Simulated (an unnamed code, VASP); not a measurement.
## ZrTeSe: VASP beside the unnamed code

Contents of INCAR:

```
  PREC = Accurate
  ENCUT = 400
  EDIFF = 1E-6
  ISMEAR = 0
  SIGMA = 0.05
  LREAL = False
  LASPH = True
  NELM = 120
  ALGO = Normal
  ISIF = 2
  LWAVE = False
  LCHARG = False
  LDIPOL = True
  IDIPOL = 3
  DIPOL = 0.5 0.5 0.402
  GGA = PE
  IVDW = 12
  NBANDS = 33
  GGA_COMPAT = False
  NELMDL = -8
```

File KPOINTS:

```
Automatic mesh
0
Gamma
  9 9 1
```

File POSCAR:

```
ZrTeSe
1.0
    3.7665602321      0.0000000000      0.0000000000
   -1.8832801161      3.2619368458      0.0000000000
    0.0000000000      0.0000000000     24.5974555228
Zr Se Te
2 2 2
Direct
    0.0000000000      0.0000000000      0.2632163300
    0.8333333333      2.0000000000      0.5526254421
    0.3333333333      0.6666666667      0.3272179008
    0.5000000000      1.3333333333      0.6166270129
    0.3333333333      0.6666666667      0.1829457521
    0.5000000000      1.3333333333      0.4723548641
```

Input for the unnamed code:

```yaml
crystal:
  lattice:
    - [3.7665602321, 0.0, 0.0]
    - [-1.8832801161, 3.2619368458, 0.0]
    - [0.0, 0.0, 24.5974555228]
  atoms:
    - { symbol: Zr, position: [0.0, 0.0, 0.26321633] }
    - { symbol: Se, position: [0.3333333333, 0.6666666667, 0.3272179008] }
    - { symbol: Te, position: [0.3333333333, 0.6666666667, 0.1829457521] }
    - { symbol: Zr, position: [0.8333333333, 2.0, 0.5526254421] }
    - { symbol: Se, position: [0.5, 1.3333333333, 0.6166270129] }
    - { symbol: Te, position: [0.5, 1.3333333333, 0.4723548641] }
basis:
  ecutwfc: 420
kpoints:
  mp_grid: { grid: [9, 9, 1] }
hamiltonian:
  xc: pbe
  dispersion: d3bj
scf:
  occupations: { method: gaussian, width: 0.05 }
output:
  forces: true
  eigenvalues: true
efield:
  axis: 3
  dipole_correction: true
  ramp_width: 0.04
```

Alike in both runs: task single point; functional PBE; dispersion D3(BJ); k mesh 9 × 9 × 1; occupations gaussian, width 0.05 eV; no spin polarisation.

|  | VASP | unnamed code |
| --- | --- | --- |
| version | VASP 6.6.1 | unnamed code |
| potentials or method | VASP PAW PBE potentials, release 64 (Zr_sv, Se, Te) | scalar-relativistic, plane waves, PAW |
| plane-wave cutoff (eV) | 400 | 420 |
| valence electrons in the cell | 48 | 88 |

|  | VASP | unnamed code | unnamed code less VASP |
| --- | --- | --- | --- |
| gap on the k mesh at the Fermi level (eV) | 0.13 | 0.13 | +0.002 |
| least direct gap on the mesh (eV) | 0.44 | 0.45 | +0.003 |
| rms of the force components (eV/Å) | 0.038 | 0.033 | -0.0056 |

VASP's potentials hold 48 valence electrons a cell and the unnamed code's 88, so a difference there can come from the potentials and not from the codes.

Spin-orbit coupling is off throughout.

Time and hardware:

|  | VASP | unnamed code |
| --- | --- | --- |
| wall time | not given | 71 s |
| run on | 1 core | 1 thread |
| processor | virtual AMD Turin | Arm Neoverse V1 |
| launch command | `mpirun -np 1 vasp_std > vasp.out` | `dft run input.yaml --threads 1 --pin off --max-ram 3072MiB --backend cpu --events-out ev --progress --plain --runs-dir out` |

Each run was timed once on a shared host, so it is rough. A time includes anything else that the run computed. The unnamed code was a development build.
